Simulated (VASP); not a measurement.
# Pt (Fm-3m) in VASP: single point with PBEsol

Aim: the single point of Pt with PBEsol.

Everything below comes from runs of VASP 6.6.1. Logs are shortened: lines on timing, memory, paths and dates and some standing lists are left out, and cuts for length are marked.

## Step 1: The cell of the first run

Symmetry: Fm-3m, No. 225, cubic system. Conventional cell: a = 3.918 Å, b = 3.918 Å, c = 3.918 Å, α = 90.00°, β = 90.00°, γ = 90.00°. Pt (site symmetry m-3m) has 12 Pt at 2.77 Å within 3.7 Å.

## Step 2: Single point, PBEsol, non-collinear spin, zero start, spin-orbit coupling

Input file INCAR:

```
ALGO = Normal
EDIFF = 1E-6
ENCUT = 520
GGA = PS
GGA_COMPAT = F
ISIF = 2
ISMEAR = 1
LASPH = T
LCHARG = F
LMAXMIX = 4
LORBIT = 11
LORBMOM = T
LREAL = F
LSORBIT = T
LWAVE = F
MAGMOM = 0 0 0
NBANDS = 21
NELM = 150
PREC = Accurate
SIGMA = 0.1
```

Input file KPOINTS:

```
k-points
0
Gamma
  24 24 24
```

Input file POSCAR:

```
Pt
1.0
    0.0000000000      1.9587894480      1.9587894480
    1.9587894480      0.0000000000      1.9587894480
    1.9587894480      1.9587894480      0.0000000000
Pt
1
Direct
    0.0000000000      0.0000000000      0.0000000000
```

Potentials or basis: VASP PAW PBE potentials, release 64 (Pt).

The run is started by

```sh
> cat potpaw_PBE.64/Pt/POTCAR > POTCAR
> mpirun -np 1 vasp_ncl > vasp.out
```

OUTCAR:

```text
EDIFF = 1E-6
   ENCUT = 520
   GGA = PS
   ISIF = 2
   ISMEAR = 1
   LASPH = T
   LORBIT = 11
   LREAL = F
   LSORBIT = T
   NELM = 150
   PREC = Accurate

 ion  position               nearest neighbor table
   1  0.000  0.000  0.000-

  LATTYP: Found a face centered cubic cell.
 ALAT       =     3.9175788960

  Lattice vectors:

 A1 = (   0.0000000000,   1.9587894480,   1.9587894480)
 A2 = (   1.9587894480,   0.0000000000,   1.9587894480)
 A3 = (   1.9587894480,   1.9587894480,   0.0000000000)

Analysis of symmetry for initial positions (statically):
=====================================================================
 Subroutine PRICEL returns:
 Original cell was already a primitive cell.

 Routine SETGRP: Setting up the symmetry group for a
 face centered cubic supercell.

 Subroutine GETGRP returns: Found 48 space group operations
 (whereof 48 operations were pure point group operations)
 out of a pool of 48 trial point group operations.

The static configuration has the point symmetry O_h .

Analysis of symmetry for dynamics (positions and initial velocities):
=====================================================================
 Subroutine PRICEL returns:
 Original cell was already a primitive cell.

 Routine SETGRP: Setting up the symmetry group for a
 face centered cubic supercell.

 Subroutine GETGRP returns: Found 48 space group operations
 (whereof 48 operations were pure point group operations)
 out of a pool of 48 trial point group operations.

The dynamic configuration has the point symmetry O_h .

Analysis of structural, dynamic, and magnetic symmetry:
=====================================================================
 Subroutine PRICEL returns:
 Original cell was already a primitive cell.

 Routine SETGRP: Setting up the symmetry group for a
 face centered cubic supercell.

 Subroutine GETGRP returns: Found 48 space group operations
 (whereof 48 operations were pure point group operations)
 out of a pool of 48 trial point group operations.

The overall configuration has the point symmetry O_h .

 Subroutine INISYM returns: Found 48 space group operations
 (whereof 48 operations are pure point group operations),
 and found     1 'primitive' translations

----------------------------------------------------------------------------------------

                                     Primitive cell

  volume of cell :      15.0312

  direct lattice vectors                    reciprocal lattice vectors
     0.000000000  1.958789448  1.958789448    -0.255259696  0.255259696  0.255259696
     1.958789448  0.000000000  1.958789448     0.255259696 -0.255259696  0.255259696
     1.958789448  1.958789448  0.000000000     0.255259696  0.255259696 -0.255259696

  length of vectors
     2.770146603  2.770146603  2.770146603     0.442122763  0.442122763  0.442122763

  position of ions in fractional coordinates (direct lattice)
     0.000000000  0.000000000  0.000000000

  ion indices of the primitive-cell ions
   primitive index   ion index
                 1           1

----------------------------------------------------------------------------------------

 KPOINTS: k-points

Automatic generation of k-mesh.
 Grid dimensions read from file:
 generate k-points for:   24   24   24

 Generating k-lattice:

  Cartesian coordinates                     Fractional coordinates (reciprocal lattice)
    -0.010635821  0.010635821  0.010635821     0.041666667  0.000000000  0.000000000
     0.010635821 -0.010635821  0.010635821     0.000000000  0.041666667  0.000000000
     0.010635821  0.010635821 -0.010635821     0.000000000  0.000000000  0.041666667

  Length of vectors
     0.018421782  0.018421782  0.018421782

  Shift w.r.t. Gamma in fractional coordinates (k-lattice)
     0.000000000  0.000000000  0.000000000

 Subroutine IBZKPT returns following result:
[... 40 lines left out ...]
   PREC   = accura    normal or accurate (medium, high low for compatibility)
   ISTART =      0    job   : 0-new  1-cont  2-samecut
   ICHARG =      2    charge: 1-file 2-atom 10-const
   ISPIN  =      1    spin polarized calculation?
   LNONCOLLINEAR =      T non collinear calculations
   LSORBIT =      T    spin-orbit coupling
   LASPH  =      T    aspherical Exc in radial PAW
   ENCUT  =  520.0 eV  38.22 Ry    6.18 a.u.   5.15  5.15  5.15*2*pi/ulx,y,z
   NELM   =    150;   NELMIN=  2; NELMDL= -5     # of ELM steps
   EDIFF  = 0.1E-05   stopping-criterion for ELM
   LREAL  =      F    real-space projection
   EDIFFG = 0.1E-04   stopping-criterion for IOM
   NSW    =      0    number of steps for IOM
   IBRION =     -1    ionic relax: 0-MD 1-quasi-New 2-CG
   NFREE  =      0    steps in history (QN), initial steepest desc. (CG)
   ISIF   =      2    stress and relaxation
   ISYM   =      2    0-nonsym 1-usesym 2-fastsym
   POTIM  = 0.5000    time-step for ionic-motion
   TEBEG  =    0.0;   TEEND  =   0.0 temperature during run
   PSTRESS=    0.0 pullay stress
   NELECT =      10.0000    total number of electrons
   NUPDOWN=      -1.0000    fix difference up-down
   EMIN   =  10.00;   EMAX   =-10.00  energy-range for DOS
   EFERMI =   0.00;   METHOD = LEGACY
   ISMEAR =     1;   SIGMA  =   0.10  broadening in eV -4-tet -1-fermi 0-gaus
   EFERMI_NEDOS =   21; number of points for ismear=-14 and -15
   IALGO  =     38    algorithm
   IMIX   =      4    mixing-type and parameters
     AMIX     =   0.40;   BMIX     =  1.00
     AMIX_MAG =   1.60;   BMIX_MAG =  1.00
  volume/ion in A,a.u.               =      15.03       101.44
  Fermi-wavevector in a.u.,A,eV,Ry     =   1.429148  2.700697 27.789393  2.042463
  Thomas-Fermi vector in A             =   2.549133
   LORBIT       =     11    0 simple, 1 ext, 2 COOP (PROOUT), +10 PAW based schemes
   GGA     = PS    functional components
   LHFCALC =     F    Hartree Fock is set to
   AEXX    =    0.0000 exact exchange contribution
   IVDW    =     0    specifies the selected vdW correction
   LEPSILON=     F    determine dielectric tensor
   LRPA    =     F    only Hartree local field effects (RPA)
 Methfessel and Paxton  Order N= 1 SIGMA  =   0.10
  energy-cutoff  :      520.00
  volume of cell :       15.03
 maximum number of plane-waves:       838
 NGX is ok and might be reduce to    24

 number of electron      10.0000000 magnetization       0.0000000      0.0000000      0.0000000

 number of electron      10.0000000 magnetization      -0.0000000      0.0000000     -0.0000000

 number of electron      10.0000000 magnetization       0.0000000     -0.0000000      0.0000000

 Free energy of the ion-electron system (eV)
  ---------------------------------------------------
  ext. energy  EPLUGINS =         0.00000000
  ---------------------------------------------------
  free energy    TOTEN  =        -7.35513644 eV

  energy without entropy =       -7.35464114  energy(sigma->0) =       -7.35497134

 E-fermi :  11.2124     XC(G=0): -13.6505

 val. band max:       11.2116851970   @ k =  -0.4583   0.3333   0.0833
 cond. band min:      11.2127331921   @ k =   0.5000   0.0833   0.0000
 fundamental gap:      0.0010479952
 Fermi energy:        11.2124173740

 k-point     1 :       0.0000    0.0000    0.0000
  band No.  band energies     occupation
      1       0.8294      1.00000
      2       0.8294      1.00000
      3       6.8814      1.00000
      4       6.8814      1.00000
      5       6.8814      1.00000
      6       6.8814      1.00000
[... 565 lines left out ...]
     20      30.9088      0.00000
     21      38.8289      0.00000

 [... further k-points ...]
[... 5 lines left out ...]
  --------------------------------------------------------------------------------------
  -------------------------------------------------------------------------------------
  Total        0.0446214      0.0446214      0.0446214     -0.0000000      0.0000000      0.0000000
  in kB        4.7562048      4.7562048      4.7562048     -0.0000000      0.0000000      0.0000000
  external PRESSURE =       4.7562048 kB  Pullay stress =       0.0000000 kB

 VOLUME and BASIS-vectors are now :
 -----------------------------------------------------------------------------
  energy-cutoff  :      520.00
  volume of cell :       15.03
      direct lattice vectors                 reciprocal lattice vectors
     0.000000000  1.958789448  1.958789448    -0.255259696  0.255259696  0.255259696
     1.958789448  0.000000000  1.958789448     0.255259696 -0.255259696  0.255259696
     1.958789448  1.958789448  0.000000000     0.255259696  0.255259696 -0.255259696

 POSITION                                       TOTAL-FORCE (eV/Angst)
 -----------------------------------------------------------------------------------
      0.00000      0.00000      0.00000        -0.000000     -0.000000      0.000000
 -----------------------------------------------------------------------------------
    total drift:                               -0.000000      0.000000     -0.000000

  FREE ENERGIE OF THE ION-ELECTRON SYSTEM (eV)
  ---------------------------------------------------
  free  energy   TOTEN  =        -7.3551364416 eV

  energy  without entropy=       -7.3546411398  energy(sigma->0) =       -7.35497134

 orbital moment (x)

 # of ion     p       d       tot
 ----------------------------------------
  1         0.000   0.000   0.000
 ----------------------------------------
            0.000   0.000   0.000

 orbital moment (y)

 # of ion     p       d       tot
 ----------------------------------------
  1         0.000   0.000   0.000
 ----------------------------------------
            0.000   0.000   0.000

 orbital moment (z)

 # of ion     p       d       tot
 ----------------------------------------
  1         0.000   0.000   0.000
 ----------------------------------------
            0.000   0.000   0.000

 Spin-Orbit-Coupling matrix elements

 Ion:    1  E_soc:     -0.7888085
 l=   1
     0.0000000    -0.0339141    -0.0339141
    -0.0339141     0.0000000    -0.0339141
    -0.0339141    -0.0339141     0.0000000
 l=   2
     0.0000000    -0.0169338     0.0000000    -0.0169338    -0.0806202
    -0.0169338     0.0000000    -0.0604651    -0.0169338    -0.0201550
     0.0000000    -0.0604651     0.0000000    -0.0604651     0.0000000
    -0.0169338    -0.0169338    -0.0604651     0.0000000    -0.0201550
    -0.0806202    -0.0201550     0.0000000    -0.0201550     0.0000000
 l=   3
     0.0000000     0.0000000     0.0000000     0.0000000     0.0000000     0.0000000     0.0000000
     0.0000000     0.0000000     0.0000000     0.0000000     0.0000000     0.0000000     0.0000000
     0.0000000     0.0000000     0.0000000     0.0000000     0.0000000     0.0000000     0.0000000
     0.0000000     0.0000000     0.0000000     0.0000000     0.0000000     0.0000000     0.0000000
     0.0000000     0.0000000     0.0000000     0.0000000     0.0000000     0.0000000     0.0000000
     0.0000000     0.0000000     0.0000000     0.0000000     0.0000000     0.0000000     0.0000000
     0.0000000     0.0000000     0.0000000     0.0000000     0.0000000     0.0000000     0.0000000

 total charge

# of ion       s       p       d       tot
------------------------------------------
    1        0.638   0.637   8.019   9.294

 magnetization (x)

# of ion       s       p       d       tot
------------------------------------------
    1       -0.000  -0.000  -0.000  -0.000

 magnetization (y)

# of ion       s       p       d       tot
------------------------------------------
    1        0.000   0.000   0.000   0.000

 magnetization (z)

# of ion       s       p       d       tot
------------------------------------------
    1        0.000   0.000   0.000   0.000
```

Wall time 2.1 min (1 thread of Intel Xeon 6975P-C (Granite Rapids), shared host); peak memory 0.33 GiB.

Results:

* Free energy: -7.3551 eV
* Pressure: 0.5 GPa
* Net moment: 0.00 μB per cell
* Valence electrons inside the program's atomic spheres: Pt 9.29

Moments on the atoms (μB; x, y, z):
```
Pt  0.00 0.00 0.00
```

Caveat: the PAW data sets were made with another functional, which shifts forces and pressure a little.
